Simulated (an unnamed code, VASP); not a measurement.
# Sn: VASP beside the unnamed code

File POSCAR:

```
Sn
1.0
    4.6562556551      0.0000000000      0.0000000000
   -2.3281278275      4.0324356838      0.0000000000
    0.0000000000      0.0000000000      7.6828218308
Sn
4
Direct
    0.3333333333      0.6666666667      0.4375000000
    0.6666666667      0.3333333333      0.9375000000
    0.6666666667      0.3333333333      0.5625000000
    0.3333333333      0.6666666667      0.0625000000
```

INCAR.step1

```
SYSTEM = Sn
ALGO = Normal ; EDIFF = 1E-5
EDIFFG = -0.005 ; ENCUT = 550
GGA = PE ; GGA_COMPAT = .False.
IBRION = 2 ; ISIF = 3
ISMEAR = 0 ; KPAR = 4
LASPH = .True. ; LCHARG = .False.
LREAL = .False. ; LWAVE = .True.
NELM = 120 ; NELMIN = 4
NSW = 100 ; PREC = Accurate
SIGMA = 0.01
```

The input INCAR.step2:

```
SYSTEM = Sn
ALGO = Normal ; EDIFF = 1E-7
EDIFFG = -0.01 ; ENCUT = 550
GGA_COMPAT = .False. ; IBRION = 2
ISIF = 3 ; ISMEAR = 0
ISTART = 1 ; KPAR = 4
LASPH = .True. ; LCHARG = .False.
LMIXTAU = .True. ; LREAL = .False.
LWAVE = .False. ; METAGGA = R2SCAN
NELM = 120 ; NELMIN = 4
NSW = 100 ; PREC = Accurate
SIGMA = 0.01
```

KPOINTS

```
k-points
0
Gamma
  9 9 6
  0 0 0
```

Input for the unnamed code:

```yaml
crystal:
  lattice:
    - [4.6562556551, 0.0, 0.0]
    - [-2.3281278275, 4.0324356838, 0.0]
    - [0.0, 0.0, 7.6828218308]
  atoms:
    - { symbol: Sn, position: [0.3333333333, 0.6666666667, 0.4375] }
    - { symbol: Sn, position: [0.6666666667, 0.3333333333, 0.9375] }
    - { symbol: Sn, position: [0.6666666667, 0.3333333333, 0.5625] }
    - { symbol: Sn, position: [0.3333333333, 0.6666666667, 0.0625] }
basis:
  ecutwfc: 500
kpoints:
  mp_grid: { grid: [9, 9, 6] }
hamiltonian:
  xc: r2scan
scf:
  occupations: { method: gaussian, width: 0.01 }
output:
  forces: true
  stress: true
  eigenvalues: true
relax:
  adjacent_minimum: "off"
  f_tol: 0.01
  max_steps: 80
  cell: { stress_tol: 0.05 }
```

Alike in both runs: task relaxation of cell and atoms; functional r2SCAN; k mesh 9 × 9 × 6; occupations gaussian, width 0.01 eV; no spin polarisation.

|  | VASP | unnamed code |
| --- | --- | --- |
| version | VASP 6.6.1 | unnamed code |
| potentials or method | VASP PAW PBE potentials, release 64 (Sn_d) | scalar-relativistic, plane waves, PAW |
| plane-wave cutoff (eV) | 550 | 500 |
| valence electrons in the cell | 56 | 56 |

|  | VASP | unnamed code | unnamed code less VASP |
| --- | --- | --- | --- |
| gap on the k mesh at the Fermi level, each at its own relaxed structure (eV) | 0.02 | 0.03 | +0.005 |
| relaxed volume (Å³/atom) | 35.34 | 35.37 | +0.031 |
| relaxed length of the cell vector where the two differ most in proportion (Å) | 7.623 | 7.629 | +0.0060 |

VASP's potentials were made for PBE, not for r2SCAN.
